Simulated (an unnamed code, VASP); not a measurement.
**Fe: VASP beside the unnamed code**

Contents of POSCAR:

```
Fe
1.0
   -1.4144795494      1.4144795494      1.4144795494
    1.4144795494     -1.4144795494      1.4144795494
    1.4144795494      1.4144795494     -1.4144795494
Fe
1
Direct
    0.0000000000      0.0000000000      0.0000000000
```

The input INCAR.step1:

```
ALGO = Normal
EDIFF = 1E-4
ENCUT = 520
GGA = PE
ISMEAR = 0
ISPIN = 2
LASPH = True
LCHARG = False
LMAXMIX = 4
LREAL = False
LWAVE = True
MAGMOM = 2.5
NBANDS = 14
NELM = 150
PREC = Accurate
SIGMA = 0.05
```

The input INCAR.step2:

```
ALGO = Normal
EDIFF = 1E-7
ENCUT = 520
ISIF = 2
ISMEAR = 0
ISPIN = 2
ISTART = 1
LASPH = True
LCHARG = True
LELF = True
LMAXMIX = 4
LMIXTAU = True
LORBIT = 11
LREAL = False
LVHAR = True
LWAVE = False
MAGMOM = 2.5
METAGGA = R2SCAN
NBANDS = 14
NELM = 150
PREC = Accurate
SIGMA = 0.05
```

The input KPOINTS:

```
k-points
0
Gamma
  22 22 22
```

Input for the unnamed code:

```yaml
crystal:
  lattice:
    - [-1.4144795494, 1.4144795494, 1.4144795494]
    - [1.4144795494, -1.4144795494, 1.4144795494]
    - [1.4144795494, 1.4144795494, -1.4144795494]
  atoms:
    - { symbol: Fe, position: [0.0, 0.0, 0.0], spin: 2.5 }
basis:
  ecutwfc: 500
  ecutrho_ratio: 4
kpoints:
  mp_grid: { grid: [22, 22, 22] }
hamiltonian:
  xc: r2scan
scf:
  occupations: { method: gaussian, width: 0.05 }
output:
  forces: true
  stress: true
  eigenvalues: true
  populations: true
magnetization:
  spin_polarized: true
```

Alike in both runs: task single point; functional r2SCAN; k mesh 22 × 22 × 22; occupations gaussian, width 0.05 eV; collinear spin.

|  | VASP | unnamed code |
| --- | --- | --- |
| version | VASP 6.6.1 | unnamed code |
| potentials or method | VASP PAW PBE potentials, release 64 (Fe) | scalar-relativistic, plane waves, PAW |
| plane-wave cutoff (eV) | 520 | 500 |
| valence electrons in the cell | 8 | 16 |

|  | VASP | unnamed code | unnamed code less VASP |
| --- | --- | --- | --- |
| gap on the k mesh at the Fermi level (eV) | none | none | - |
| pressure (GPa) | 7.3 | 7.5 | +0.19 |
| net moment per atom (μB) | 2.61 | 2.60 | -0.006 |
| size of the moment on the site where the two differ most (μB) | 2.66 | 2.75 | +0.086 |

VASP's potentials were made for PBE, not for r2SCAN. Site moments also hang on the region over which each program counts them. A gap of «none» marks a metal or a gap that the smearing closes. VASP's potentials hold 8 valence electrons a cell and the unnamed code's 16, so a difference there can come from the potentials and not from the codes. The unnamed code's warnings: stability check not made.

Time and hardware:

|  | VASP | unnamed code |
| --- | --- | --- |
| wall time | not given | 23 s |
| run on | 1 core | 1 thread |
| processor | Intel Xeon Platinum 8559C (Emerald Rapids) | Intel Xeon at 2.7 GHz |
| launch command | `mpirun -np 1 vasp_std > vasp.out` | `dft run input.yaml --threads 1 --pin off --max-ram 2560MiB --backend cpu --events-out ev --progress --plain --runs-dir out` |

Each time is that of a single run on a shared host, so it is rough. A time includes anything else that the run computed. The unnamed code was a development build.
